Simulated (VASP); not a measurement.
Write the native input for VASP 6.6.1 that does the following.

```yaml
Task: single point
Functional: LDA
Potentials_or_basis: VASP PAW LDA potentials, release 64 (Pb_d, S)
Cutoff: 500 eV
k_mesh: 10 × 10 × 10
Occupations: gaussian, width 0.01 eV
Spin: no spin polarisation
Dipole_correction: no
Further_INCAR_settings: ALGO = Normal; EDIFF = 1e-06; NBANDS = 17
```

The structure of PbS lies in POSCAR:

```
PbS
1.0
    0.0000000000      2.9231361561      2.9231361561
    2.9231361561      0.0000000000      2.9231361561
    2.9231361561      2.9231361561      0.0000000000
Pb S
1 1
Direct
    0.0000000000      0.0000000000      0.0000000000
    0.5000000000      0.5000000000      0.5000000000
```

These files were run (other wordings do the same):

INCAR

```
PREC     = Accurate       # precision mode
ENCUT    = 500            # plane-wave cutoff, eV
EDIFF    = 1E-6           # SCF threshold, eV
ISMEAR   = 0              # smearing method
SIGMA    = 0.01           # smearing width, eV
LREAL    = F              # projectors in reciprocal space
LASPH    = T              # aspherical terms in the spheres
NELM     = 120            # most SCF steps
ALGO     = Normal         # electronic algorithm
ISIF     = 2              # what is computed and relaxed
LWAVE    = F              # write WAVECAR
LCHARG   = T              # write CHGCAR
GGA      = CA             # functional
LELF     = T              # ELF
LVHAR    = T            
NBANDS   = 17             # bands
GGA_COMPAT= F
```

KPOINTS

```
regular mesh
0
Gamma
  10 10 10
```

Potentials or basis: VASP PAW LDA potentials, release 64 (Pb_d, S).

Launch:

```sh
$ cat potpaw_LDA.64/Pb_d/POTCAR potpaw_LDA.64/S/POTCAR > POTCAR
$ mpirun -np 1 vasp_std > vasp.out
```

Results of the run:

```yaml
Pressure: 0.1 GPa
Band_gap_on_the_k_mesh: 0.04 eV
```

Caveat: spin-orbit coupling is left out, which moves the levels of the heavy elements.

Wall time 36 s on 1 thread of Intel(R) Xeon(R) Processor (Emerald Rapids) (shared host), peak memory 0.17 GiB.
